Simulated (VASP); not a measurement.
Here is a VASP 6.6.1 calculation.

INCAR

```
ALGO = Normal
EDIFF = 1E-6
ENCUT = 520
GGA = PE
ISIF = 2
ISMEAR = 0
LASPH = True
LCHARG = True
LELF = True
LREAL = False
LVHAR = True
LWAVE = False
NBANDS = 20
NELM = 80
PREC = Accurate
SIGMA = 0.1
```

KPOINTS

```
k-points
0
Gamma
  15 15 15
```

The input POSCAR:

```
TaBi
1.0
    0.0000000000      3.2304824722      3.2304824722
    3.2304824722      0.0000000000      3.2304824722
    3.2304824722      3.2304824722      0.0000000000
Ta Bi
1 1
Direct
    0.0000000000      0.0000000000      0.0000000000
    0.2500000000      0.2500000000      0.2500000000
```

Potentials or basis: VASP PAW PBE potentials, release 64 (Ta_pv, Bi_d).

The run is started by

```bash
$ cat potpaw_PBE.64/Ta_pv/POTCAR potpaw_PBE.64/Bi_d/POTCAR > POTCAR
$ mpirun -np 1 vasp_std > vasp.out
```

(1) What does it give for the band gap on the k mesh?

(2) Estimate the pressure.

Answers

(1) zero (bands 13 and 14 overlap by 0.26 eV).

(2) 0.0 GPa.

Caveat: spin-orbit coupling is left out, which moves the levels of the heavy elements.

Time and hardware: the PBE single point behind this (2 atoms in its input) took 4.4 min of wall time on one MPI rank of AMD EPYC 7R43 (Zen 3). The host was shared, so the time is rough.
